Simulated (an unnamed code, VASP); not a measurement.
TiAl3H: VASP beside the unnamed code

File INCAR:

```
SYSTEM = TiAl3H
  PREC = Accurate
  ENCUT = 520
  EDIFF = 1E-6
  ISMEAR = 0
  SIGMA = 0.1
  LREAL = .FALSE.
  LASPH = .TRUE.
  NELM = 100
  ALGO = Normal
  ISIF = 2
  LWAVE = .FALSE.
  LCHARG = .FALSE.
  LDIPOL = .TRUE.
  IDIPOL = 3
  DIPOL = 0.5 0.5 0.319
  NBANDS = 33
```

KPOINTS

```
Automatic mesh
0
G
  6 6 1
  0 0 0
```

File POSCAR:

```
TiAl3H
1.0
    5.0133158832      0.0000000000      0.0000000000
    2.1650041019      4.5217356605      0.0000000000
    0.0000000000      0.0000000000     22.0677223531
Al Ti H
6 2 2
Direct
    0.5000000000      0.0000000000      0.1812602105
    0.0000000000      0.5000000000      0.1812602105
    0.0000000000      0.0000000000      0.2418017965
    0.0000000000      0.5000000000      0.3061179612
    0.5000000000      0.0000000000      0.3061179612
    0.5000000000      0.5000000000      0.3655892631
    0.5000000000      0.5000000000      0.2418017965
    0.0000000000      0.0000000000      0.3624433202
    0.0000000000     -0.0916559041      0.5015344210
    0.0000000000      0.0916559041      0.5015344210
```

Input for the unnamed code:

```yaml
crystal:
  lattice:
    - [5.0133158832, 0.0, 0.0]
    - [2.1650041019, 4.5217356605, 0.0]
    - [0.0, 0.0, 22.0677223531]
  atoms:
    - { symbol: Al, position: [0.5, 0.0, 0.1812602105] }
    - { symbol: Al, position: [0.0, 0.5, 0.1812602105] }
    - { symbol: Ti, position: [0.5, 0.5, 0.2418017965] }
    - { symbol: Al, position: [0.0, 0.0, 0.2418017965] }
    - { symbol: Al, position: [0.0, 0.5, 0.3061179612] }
    - { symbol: Al, position: [0.5, 0.0, 0.3061179612] }
    - { symbol: Ti, position: [0.0, 0.0, 0.3624433202] }
    - { symbol: Al, position: [0.5, 0.5, 0.3655892631] }
    - { symbol: H, position: [0.0, -0.0916559041, 0.501534421] }
    - { symbol: H, position: [0.0, 0.0916559041, 0.501534421] }
basis:
  ecutwfc: 420
kpoints:
  mp_grid: { grid: [6, 6, 1] }
hamiltonian:
  xc: lda
  pseudopotentials: { kind: paw, paw: { folder: soft_1 } }
scf:
  occupations: { method: gaussian, width: 0.1 }
output:
  forces: true
  eigenvalues: true
efield:
  axis: 3
  dipole_correction: true
  ramp_width: 0.04
```

Alike in both runs: task single point; functional LDA; k mesh 6 × 6 × 1; occupations gaussian, width 0.1 eV; no spin polarisation.

|  | VASP | unnamed code |
| --- | --- | --- |
| version | VASP 6.6.1 | unnamed code |
| potentials or method | VASP PAW LDA potentials, release 64 (Al, Ti_sv, H) | scalar-relativistic, plane waves, PAW |
| plane-wave cutoff (eV) | 520 | 420 |
| valence electrons in the cell | 44 | 44 |

The unnamed code gave:

* gap on the k mesh at the Fermi level (eV): none
* rms of the force components (eV/Å): 0.788

Question: What did VASP give for the same quantities?

Answer: gap on the k mesh at the Fermi level (eV): none; rms of the force components (eV/Å): 0.783.

The unnamed code warns that its potentials were made for another functional, while VASP's fit it. LDA's correlation is that of Perdew and Zunger in VASP and of Perdew and Wang (1992) in the unnamed code. A gap of «none» marks a metal or a gap that the smearing closes.

Cost of the runs:

- unnamed code: 36 s of wall time on 1 thread of an Arm Neoverse V1, started by `dft run input.yaml --threads 1 --pin off --max-ram 3072MiB --backend cpu --events-out ev --progress --plain --runs-dir out`.

Each time is that of a single run on a host shared with other jobs, which can slow it. A time includes anything else that the run computed. The unnamed code was a development build.
